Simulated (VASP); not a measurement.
Runs of VASP 6.6.1 on PtSe2. The structure is that of space group C2/m (No. 12), or close to it. The cells are those of the table. 

| cell | gap on the mesh (eV) | pressure (GPa) | largest force (eV/Å) |
| --- | --- | --- | --- |
| a = 3.739, b = 3.951, c = 4.630 Å, angles 90.0, 90.0, 118.2°, 3 atoms | none | (a) | 0.58 |
| a = 4.300, b = 3.687, c = 4.630 Å, angles 90.0, 90.0, 125.7°, 3 atoms | none | -3.9 | 0.85 |
| a = 3.458, b = 4.106, c = 4.630 Å, angles 90.0, 90.0, 114.9°, 3 atoms | none | -5.1 | 0.33 |
| a = 3.458, b = 3.887, c = 4.630 Å, angles 90.0, 90.0, 116.4°, 3 atoms | none | (b) | 0.60 |
| a = 4.019, b = 3.607, c = 4.630 Å, angles 90.0, 90.0, 123.9°, 3 atoms | none | 3.5 | 0.96 |

Alike in all rows: task single point; level PBEsol+D3(BJ); potentials or basis VASP PAW PBE potentials, release 64 (Pt, Se); no spin polarisation; k mesh 12 × 12 × 8; cutoff (eV) 520; smearing gaussian 0.15 eV.

Q: Estimate the missing entries.

A: (a) -9.2; (b) 3.0.

Caveats: the PAW data sets were made with another functional, which shifts forces and pressure a little; spin-orbit coupling is left out, which moves the levels of the heavy elements; the stress differs along the axes, from -16 to -6 GPa (at least some runs); the stress differs along the axes, from -21 to 11 GPa (at least some runs); the stress differs along the axes, from -18 to 6 GPa (at least some runs); the stress differs along the axes, from -8 to 15 GPa (at least some runs); the stress differs along the axes, from -11 to 18 GPa (at least some runs).

A k mesh can miss the band edges, and the runs leave out spin-orbit coupling on Pt, Se.

A gap of «none» marks levels without a gap at the run's occupations.

Timing: 5 timed runs behind this (PBEsol+D3(BJ) single point; inputs of 3 atoms) took 89 s to 2 min of wall time each (median 1.7 min), on one MPI rank of Intel Xeon 6975P-C (Granite Rapids). Launch command: `mpirun -np 1 vasp_std > vasp.out`. The hosts were shared, so the times are rough.
